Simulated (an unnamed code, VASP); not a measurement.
**Na in VASP and in the unnamed code**

```xyz
2
Lattice="3.7670 0.0000 0.0000 -1.8835 3.2623 0.0000 0.0000 0.0000 6.1540" Properties=species:S:1:pos:R:3 pbc="T T T"
Na    0.0000    2.6249    1.0885
Na    1.8835    1.0874    4.6155
```

Alike in both runs: task single point; functional r2SCAN; k mesh 12 × 12 × 8; occupations gaussian, width 0.15 eV; no spin polarisation.

```csv
,VASP,unnamed code
version,VASP 6.6.1,unnamed code
potentials or method,"VASP PAW PBE potentials, release 64 (Na_pv)","scalar-relativistic, plane waves, PAW"
plane-wave cutoff (eV),520,500
valence electrons in the cell,14,18
```

The unnamed code gave:

```
gap on the k mesh at the Fermi level (eV)                     : none
pressure (GPa)                                                : 0.4
traceless stress, the component that is largest in VASP (GPa) : -0.55
rms of the force components (eV/Å)                            : 0.233
```

Task: Estimate VASP's values.

Result: gap on the k mesh at the Fermi level (eV): none; pressure (GPa): 0.4; traceless stress, the component that is largest in VASP (GPa): -0.53; rms of the force components (eV/Å): 0.240.

VASP's potentials were made for PBE, not for r2SCAN. Atom by atom the forces differ by 0.006 eV/Å (rms over components). A gap of «none» marks a metal or a gap that the smearing closes. VASP's potentials hold 14 valence electrons a cell and the unnamed code's 18, so a difference there can come from the potentials and not from the codes.

Cost of the runs:

- unnamed code: 30 s of wall time on 1 thread of an Arm Neoverse V2, started by `dft run input.yaml --threads 1 --pin off --max-ram 2560MiB --backend cpu --events-out ev --progress --plain --runs-dir out`.

Each time is that of a single run on a host shared with other jobs, which can slow it. A run may also have computed things that aren't shown. The unnamed code was a development build.
